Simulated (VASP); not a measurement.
# GaSb (I-4m2) in VASP: further runs, part 3 of 3

VASP 6.6.1. Earlier steps stand in the parts before.

## (6) Single point, PBE

This run uses another cell than the first one, of 26.34 Å³/atom.

INCAR reads:

```
SYSTEM = GaSb
  PREC = Accurate
  ENCUT = 520
  EDIFF = 1E-6
  ISMEAR = 0
  SIGMA = 0.15
  LREAL = .FALSE.
  LASPH = .TRUE.
  NELM = 100
  ALGO = Normal
  ISIF = 2
  LWAVE = .FALSE.
  LCHARG = .TRUE.
  GGA = PE
  LELF = .TRUE.
  LVHAR = .TRUE.
  NBANDS = 16
```

KPOINTS reads:

```
regular mesh
0
G
  16 16 16
  0 0 0
```

POSCAR reads:

```
GaSb
1.0
   -2.8302500000      2.8302500000      1.6443500000
    2.8302500000     -2.8302500000      1.6443500000
    2.8302500000      2.8302500000     -1.6443500000
Ga Sb
1 1
Direct
    0.2500000000      0.7500000000      0.5000000000
    0.0000000000      0.0000000000      0.0000000000
```

Potentials or basis: VASP PAW PBE potentials, release 64 (Ga_d, Sb).

Run with:

```console
$ cat potpaw_PBE.64/Ga_d/POTCAR potpaw_PBE.64/Sb/POTCAR > POTCAR
$ mpirun -np 1 vasp_std > vasp.out
```

OUTCAR:

```text
SYSTEM = GaSb
   PREC = Accurate
   ENCUT = 520
   EDIFF = 1E-6
   ISMEAR = 0
   LREAL = .FALSE.
   LASPH = .TRUE.
   NELM = 100
   ISIF = 2
   GGA = PE

 ion  position               nearest neighbor table
   1  0.250  0.750  0.500-   2 2.95   2 2.95   2 2.95   2 2.95
   2  0.000  0.000  0.000-   1 2.95   1 2.95   1 2.95   1 2.95

  LATTYP: Found a body centered tetragonal cell.
 ALAT       =     5.6605000000
 C/A-ratio  =     0.5809910785

  Lattice vectors:

 A1 = (  -2.8302500000,   2.8302500000,   1.6443500000)
 A2 = (   2.8302500000,  -2.8302500000,   1.6443500000)
 A3 = (   2.8302500000,   2.8302500000,  -1.6443500000)

Analysis of symmetry for initial positions (statically):
=====================================================================
 Subroutine PRICEL returns:
 Original cell was already a primitive cell.

 Routine SETGRP: Setting up the symmetry group for a
 body centered tetragonal supercell.

 Subroutine GETGRP returns: Found  8 space group operations
 (whereof  8 operations were pure point group operations)
 out of a pool of 16 trial point group operations.

The static configuration has the point symmetry D_2d.

Analysis of symmetry for dynamics (positions and initial velocities):
=====================================================================
 Subroutine PRICEL returns:
 Original cell was already a primitive cell.

 Routine SETGRP: Setting up the symmetry group for a
 body centered tetragonal supercell.

 Subroutine GETGRP returns: Found  8 space group operations
 (whereof  8 operations were pure point group operations)
 out of a pool of 16 trial point group operations.

The dynamic configuration has the point symmetry D_2d.

 Subroutine INISYM returns: Found  8 space group operations
 (whereof  8 operations are pure point group operations),
 and found     1 'primitive' translations

----------------------------------------------------------------------------------------

                                     Primitive cell

[... 110 lines left out ...]
     AMIX_MAG =   1.60;   BMIX_MAG =  1.00
  volume/ion in A,a.u.               =      26.34       177.77
  Fermi-wavevector in a.u.,A,eV,Ry     =   1.144452  2.162701 17.820519  1.309771
  Thomas-Fermi vector in A             =   2.281144
   LORBIT       =      0    0 simple, 1 ext, 2 COOP (PROOUT), +10 PAW based schemes
   GGA     = PE    functional components
   LHFCALC =     F    Hartree Fock is set to
   AEXX    =    0.0000 exact exchange contribution
   IVDW    =     0    specifies the selected vdW correction
   LEPSILON=     F    determine dielectric tensor
   LRPA    =     F    only Hartree local field effects (RPA)
 non-spin polarized calculation
 Gauss-broadening in eV      SIGMA  =   0.15
  energy-cutoff  :      520.00
  volume of cell :       52.69
 maximum number of plane-waves:      1446
   NGX = 17   NGY = 17   NGZ = 17

 number of electron      18.0000006 magnetization

 Free energy of the ion-electron system (eV)
  ---------------------------------------------------
  ext. energy  EPLUGINS =         0.00000000
  ---------------------------------------------------
  free energy    TOTEN  =        -6.94273892 eV

  energy without entropy =       -6.93353997  energy(sigma->0) =       -6.93813944

 E-fermi :   5.6008     XC(G=0):  -9.8366

 val. band max:        5.6001837523   @ k =   0.3125   0.0625   0.0625
 cond. band min:       5.6027455643   @ k =  -0.2500  -0.3125   0.0625
 fundamental gap:      0.0025618120
 Fermi energy:         5.6007928305

 k-point     1 :       0.0000    0.0000    0.0000
  band No.  band energies     occupation
      1      -9.2620      2.00000
      2      -9.1844      2.00000
      3      -9.1773      2.00000
      4      -9.1749      2.00000
      5      -9.1749      2.00000
      6      -5.7073      2.00000
[... 433 lines left out ...]
      3      -9.1770      2.00000
      4      -9.1749      2.00000
      5      -9.1746      2.00000
      6      -5.6761      2.00000
[... 8 lines left out ...]
     15      14.8477      0.00000
     16      15.9623      0.00000

 [... further k-points ...]

------------------------ aborting loop because EDIFF is reached ----------------------------------------

  FORCE on cell =-STRESS in cart. coord.  units (eV):
  Direction    XX          YY          ZZ          XY          YZ          ZX
  --------------------------------------------------------------------------------------
  -------------------------------------------------------------------------------------
  Total       -1.1345239     -1.1345239     -1.1915294      0.0000000      0.0000000      0.0000000
  in kB      -34.5001024    -34.5001024    -36.2336002      0.0000000      0.0000000      0.0000000
  external PRESSURE =     -35.0779350 kB  Pullay stress =       0.0000000 kB

 VOLUME and BASIS-vectors are now :
 -----------------------------------------------------------------------------
  energy-cutoff  :      520.00
  volume of cell :       52.69
      direct lattice vectors                 reciprocal lattice vectors
    -2.830250000  2.830250000  1.644350000     0.000000000  0.176662839  0.304071518
     2.830250000 -2.830250000  1.644350000     0.176662839  0.000000000  0.304071518
     2.830250000  2.830250000 -1.644350000     0.176662839  0.176662839  0.000000000

 POSITION                                       TOTAL-FORCE (eV/Angst)
 -----------------------------------------------------------------------------------
      2.83025     -0.00000      0.82217         0.000000      0.000000      0.000000
      0.00000      0.00000      0.00000        -0.000000     -0.000000     -0.000000
 -----------------------------------------------------------------------------------
    total drift:                                0.000000     -0.000000     -0.000000

  FREE ENERGIE OF THE ION-ELECTRON SYSTEM (eV)
  ---------------------------------------------------
  free  energy   TOTEN  =        -6.9427389165 eV

  energy  without entropy=       -6.9335399694  energy(sigma->0) =       -6.93813944
```

stdout:

```text
POSCAR found type information on POSCAR GaSb
 POSCAR found :  2 types and       2 ions
 scaLAPACK will be used
 LDA part: xc-table for (Slater+PW92), standard interpolation
 POSCAR, INCAR and KPOINTS ok, starting setup
 FFT: planning ... GRIDC
 FFT: planning ... GRID_SOFT
 FFT: planning ... GRID
 WAVECAR not read
 entering main loop
```

Wall time 71 s (1 thread of Intel Xeon 6975P-C (Granite Rapids), shared host); peak memory 0.42 GiB.

What came out:

| Quantity | Value |
| --- | --- |
| Free energy | -6.9427 eV |
| Pressure | -3.5 GPa |
| Band gap on the k mesh | zero (bands 9 and 10 overlap by 4.43 eV) |

Stress tensor (GPa, compression positive):
```
-3.45  0.00  0.00
 0.00 -3.45  0.00
 0.00  0.00 -3.62
```

Caveat: the cell stands under tension; spin-orbit coupling is left out, which moves the levels of the heavy elements.

## (7) Overview

| cell | gap on the mesh (eV) | pressure (GPa) |
| --- | --- | --- |
| a = 4.098 Å, angles 98.6, 98.6, 134.6°, 2 atoms | none | 4.4 |
| a = 4.075 Å, angles 99.4, 99.4, 132.4°, 2 atoms | none | 4.3 |
| a = 4.070 Å, angles 99.6, 99.6, 131.9°, 2 atoms | none | 4.4 |
| a = 4.350 Å, angles 97.8, 97.8, 136.6°, 2 atoms | none | -3.5 |
| a = 4.327 Å, angles 98.3, 98.3, 135.3°, 2 atoms | none | -3.5 |

Alike in all rows: task single point; level PBE; potentials or basis VASP PAW PBE potentials, release 64 (Ga_d, Sb); no spin polarisation; k mesh 16 × 16 × 16; cutoff (eV) 520; smearing gaussian 0.15 eV.

Caveats: spin-orbit coupling is left out, which moves the levels of the heavy elements; the stress differs along the axes, from 1 to 6 GPa (at least some runs); the cell stands under tension (at least some runs); the cell stands under pressure (at least some runs).

Total energies depend on the potentials used, so only differences within one code and one set of settings carry meaning.

The gap in the log of VASP goes by the Fermi energy; the results here count the filled bands.